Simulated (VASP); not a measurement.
Input of a VASP 6.6.1 run:

Contents of INCAR:

```
SYSTEM = SiNi
PREC     = Accurate       ! precision mode
ENCUT    = 690            ! plane-wave cutoff, eV
EDIFF    = 1E-6           ! SCF threshold, eV
ISMEAR   = -1             ! smearing method
SIGMA    = 0.05           ! smearing width, eV
LREAL    = .FALSE.        ! projectors in reciprocal space
LASPH    = .TRUE.         ! aspherical terms in the spheres
NELM     = 200            ! most SCF steps
ALGO     = Normal         ! electronic algorithm
ISIF     = 2              ! what is computed and relaxed
LWAVE    = .FALSE.        ! write WAVECAR
LCHARG   = .FALSE.        ! write CHGCAR
ISPIN    = 2              ! spin polarisation
MAGMOM   = 1 1 0 0        ! initial moments
LORBIT   = 11             ! projections on sites
LMAXMIX  = 4              ! l up to which the mixer works
GGA      = RE             ! functional
NBANDS   = 34             ! bands
GGA_COMPAT= .FALSE.
```

The input KPOINTS:

```
regular mesh
0
G
  9 8 6
  0 0 0
```

File POSCAR:

```
SiNi
1.0
    3.0132082432      0.0000000000      0.0000000000
    0.0000000000      3.3350386597      0.0000000000
    0.0000000000      0.0000000000      4.7284370557
Ni Si
2 2
Direct
    0.5000000000      0.5000000000      0.3419683178
    0.0000000000      0.0000000000      0.6580316822
    0.5000000000      0.5000000000      0.8431693965
    0.0000000000      0.0000000000      0.1568306035
```

Potentials or basis: VASP PAW PBE potentials, release 64 (Ni_sv_GW, Si).

Run with:

```sh
$ cat potpaw_PBE.64/Ni_sv_GW/POTCAR potpaw_PBE.64/Si/POTCAR > POTCAR
$ mpirun -np 1 vasp_std > vasp.out
```

Problem. Estimate the pressure.

Solution. -1.2 GPa.

Problem. Estimate the largest force.

Solution. 0.007 eV/Å.

Problem. Estimate the net moment.

Solution. 0.00 μB per cell.

Problem. What does it give for the band gap on the k mesh?

Solution. Zero (filled and empty bands overlap).

Forces on the atoms (eV/Å):
```
Ni   0.000  0.000 -0.001
Ni   0.000  0.000  0.001
Si   0.000  0.000  0.007
Si   0.000  0.000 -0.007
```

Caveat: the moments typed at the start vanished in this run; the PAW data sets were made with another functional, which shifts forces and pressure a little.

The revPBE single point behind this (4 atoms in its input) took 6.7 min on one MPI rank of Intel Xeon Platinum 8488C (Sapphire Rapids). The host was shared with other jobs.
